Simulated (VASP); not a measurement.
InGa3Se2:

```
CELL_PARAMETERS angstrom
4.89938 0.00000 0.00000
0.00000 4.89938 0.00000
0.00000 0.00000 5.61082
ATOMIC_POSITIONS crystal
In 0.00000 0.00000 0.06548
Ga 0.00000 0.00000 0.50780
Ga 0.50000 0.00000 0.54485
Ga 0.00000 0.50000 0.54485
Se 0.50000 0.00000 0.99279
Se 0.00000 0.50000 0.99279
```

The cell was generated, and may not be a known phase.

```yaml
Program: VASP 6.6.1
Task: relaxation of cell and atoms
Functional: PBE
Potentials_or_basis: VASP PAW PBE potentials, release 64 (In_d, Ga_d, Se)
Cutoff: 600 eV
k_mesh: 4 × 4 × 4
Occupations: gaussian, width 0.1 eV
Spin: no spin polarisation
```

At the start: pressure 15.2 GPa; volume 22.45 Å³/atom.

Task: How do energy, volume and symmetry change on relaxing?

Result: Over 46 steps the energy falls by 319.5 meV/atom and the volume is 28.13 Å³/atom (+25.3 %); space group P4mm (No. 99, to 0.1 Å) before, P4/mmm (No. 123, to 0.1 Å).

The path:
| step | energy change (eV) | largest force (eV/Å) | pressure (GPa) | volume (Å³) |
| --- | --- | --- | --- | --- |
| 1 | 0.0000 | 1.0384 | 15.16 | 134.68 |
| 3 | -1.5662 | 0.6516 | -0.30 | 174.47 |
| 5 | -1.6711 | 0.5465 | -0.27 | 175.00 |
| 7 | -1.7020 | 0.6460 | 0.13 | 174.62 |
| 9 | -1.7485 | 0.2343 | 0.23 | 176.45 |
| 11 | -1.7569 | 0.2097 | -0.30 | 178.67 |
| 13 | -1.7821 | 0.1038 | -0.28 | 177.92 |
| 15 | -1.7914 | 0.0997 | -0.23 | 177.04 |
| 17 | -1.7966 | 0.0701 | 0.02 | 174.25 |
| 19 | -1.8174 | 0.1762 | 0.20 | 170.82 |
| 21 | -1.8265 | 0.2988 | 0.39 | 169.19 |
| 23 | -1.8316 | 0.5046 | 0.74 | 167.33 |
| 25 | -1.8332 | 0.5807 | 0.85 | 166.84 |
| 27 | -1.8392 | 0.5461 | 0.74 | 167.15 |
| 29 | -1.8589 | 0.4002 | 0.28 | 168.58 |
| 31 | -1.8701 | 0.1843 | -0.21 | 170.25 |
| 33 | -1.8785 | 0.3196 | 0.27 | 168.07 |
| 35 | -1.8869 | 0.2660 | 0.24 | 168.00 |
| 37 | -1.9031 | 0.1034 | 0.11 | 167.69 |
| 39 | -1.9131 | 0.1132 | 0.16 | 168.26 |
| 41 | -1.9148 | 0.0710 | 0.00 | 169.11 |
| 43 | -1.9152 | 0.0619 | -0.15 | 169.69 |
| 45 | -1.9169 | 0.0598 | -0.01 | 168.90 |
| 46 | -1.9172 | 0.0142 | 0.05 | 168.78 |

Final structure:
```
CELL_PARAMETERS angstrom
5.62289 0.00000 0.00000
0.00000 5.62289 0.00000
0.00000 0.00000 5.33826
ATOMIC_POSITIONS crystal
In 0.00000 0.00000 0.02609
Ga 0.00000 0.00000 0.52644
Ga 0.50000 0.00000 0.52293
Ga 0.00000 0.50000 0.52293
Se 0.50000 0.00000 0.02508
Se 0.00000 0.50000 0.02508
```

Caveat: the volume moved by over 15 % at a fixed basis, so the end points are rough.

Timing: the PBE cell relaxation behind this (6 atoms in its input) needed 30 min on one MPI rank of Intel Xeon 6975P-C (Granite Rapids). Launch command: `mpirun -np 1 vasp_std > vasp.out`. The host was shared with other jobs, which can slow a run.
